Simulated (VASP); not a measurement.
A run of VASP 6.6.1 is set up as follows.

File INCAR:

```
PREC = Accurate
ENCUT = 400
EDIFF = 1E-6
ISMEAR = 0
SIGMA = 0.02
LREAL = F
LASPH = T
NELM = 120
ALGO = Normal
ISIF = 2
LWAVE = F
LCHARG = T
LDIPOL = T
IDIPOL = 3
DIPOL = 0.5 0.5 0.500
GGA = PE
IVDW = 12
LELF = T
LVHAR = T
LVACPOTAV = T
NBANDS = 20
GGA_COMPAT = F
NELMDL = -8
```

File KPOINTS:

```
regular mesh
0
Gamma
  9 9 1
```

The input POSCAR:

```
Te2Mo
1.0
    3.2940000000      0.0000000000      0.0000000000
   -1.6470000000      2.8526876801      0.0000000000
    0.0000000000      0.0000000000     32.0000000000
Mo Te
1 2
Direct
    0.0000000000      0.0000000000      0.5000000000
    0.3333333333      0.6666666667      0.5567656250
    0.3333333333      0.6666666667      0.4432343750
```

Potentials or basis: VASP PAW PBE potentials, release 64 (Mo_sv, Te).

Command:

```sh
$ cat potpaw_PBE.64/Mo_sv/POTCAR potpaw_PBE.64/Te/POTCAR > POTCAR
$ mpirun -np 1 vasp_std > vasp.out
```

Task: Estimate the band gap on the k mesh.

Result: 1.06 eV (least direct gap 1.60 eV).

Task: What does it give for the largest force?

Result: 1.367 eV/Å.

Forces in eV/Å, atoms in the order of the input:
```
Mo   0.000  0.000  0.000
Te   0.000  0.000  1.367
Te   0.000  0.000 -1.367
```

Caveat: spin-orbit coupling is left out, which moves the levels of the heavy elements.

Run time: the PBE+D3(BJ) single point behind this (3 atoms in its input) took 1.7 min of wall time on one MPI rank of Intel Xeon 8481C. The host was shared, so the time is rough.
